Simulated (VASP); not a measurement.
HfB2: relaxation of the atoms with PBEsol

The system is HfB2.

```
Hf B
1.0
     3.14000    0.06280    0.00000
    -1.51561    2.68792    0.00000
     0.00000    0.00000    3.48000
Hf B
1 2
Direct
  0.00000 0.00000 0.00000
  0.66667 0.33333 0.50000
  0.33333 0.66667 0.50000
```

| Quantity | Value |
| --- | --- |
| Program | VASP 6.6.1 |
| Task | relaxation of the atoms |
| Functional | PBEsol |
| Potentials or basis | VASP PAW PBE potentials, release 64 (Hf_pv, B) |
| Cutoff | 450 eV |
| k mesh | 8 × 8 × 7 |
| Occupations | fermi-dirac, width 0.05 eV |
| Spin | no spin polarisation |
| Dipole correction | no |
| Further INCAR settings | ALGO = Normal; EDIFF = 1e-07; IBRION = 2; EDIFFG = -0.01; NSW = 60 |

The energy gained by relaxing is 0.0 meV/atom, the ionic steps are 2 and the pressure after relaxing is -4.0 GPa. The largest force after relaxing is 0.008 eV/Å. The band gap on the k mesh is zero (bands 8 and 9 overlap by 0.45 eV).

Forces in eV/Å, atoms in the order of the input:
```
Hf   0.000  0.000  0.000
B    0.007 -0.004  0.000
B   -0.007  0.004  0.000
```

Stress tensor (GPa, compression positive):
```
 -3.23 -10.75   0.00
-10.75  -3.37   0.00
  0.00   0.00  -5.52
```

The path:
```csv
step,energy change (eV),largest force (eV/Å),pressure (GPa)
1,0.0000,0.0491,-4.05
2,-0.0001,0.0077,-4.04
```

Final structure:
```cif
data_structure
_symmetry_space_group_name_H-M 'P 1'
_symmetry_Int_Tables_number 1
_cell_length_a 3.1406
_cell_length_b 3.0858
_cell_length_c 3.4800
_cell_angle_alpha 90.000
_cell_angle_beta 90.000
_cell_angle_gamma 118.271
_cell_volume 29.70
loop_
_atom_site_label
_atom_site_type_symbol
_atom_site_fract_x
_atom_site_fract_y
_atom_site_fract_z
_atom_site_occupancy
Hf1 Hf 0.00000 0.00000 0.00000 1
B1 B 0.66583 0.33311 0.50000 1
B2 B 0.33417 0.66689 0.50000 1
```

Levels at points of the mesh, in eV from the Fermi level:
```
           k point  band 5  band 6  band 7  band 8  band 9  band 10  band 11  band 12
(0.00, 0.00, 0.00)   -3.27   -3.12   -2.88   -2.80    3.74     3.95     4.32     4.34
(0.50, 0.00, 0.00)   -9.33   -4.34   -3.28   -2.91    2.17     2.80     5.38     5.83
(0.00, 0.50, 0.00)   -9.12   -4.26   -3.52   -3.01    2.01     2.58     5.20     5.67
(0.50, 0.50, 0.00)   -8.91   -4.19   -3.78   -3.15    1.86     2.35     5.08     5.71
```

Run time: 64 s on 1 thread of Oxide Virtual Turin-like Processor (shared host), peak memory 0.14 GiB.

Caveat: the PAW data sets were made with another functional, which shifts forces and pressure a little; spin-orbit coupling is left out, which moves the levels of the heavy elements.
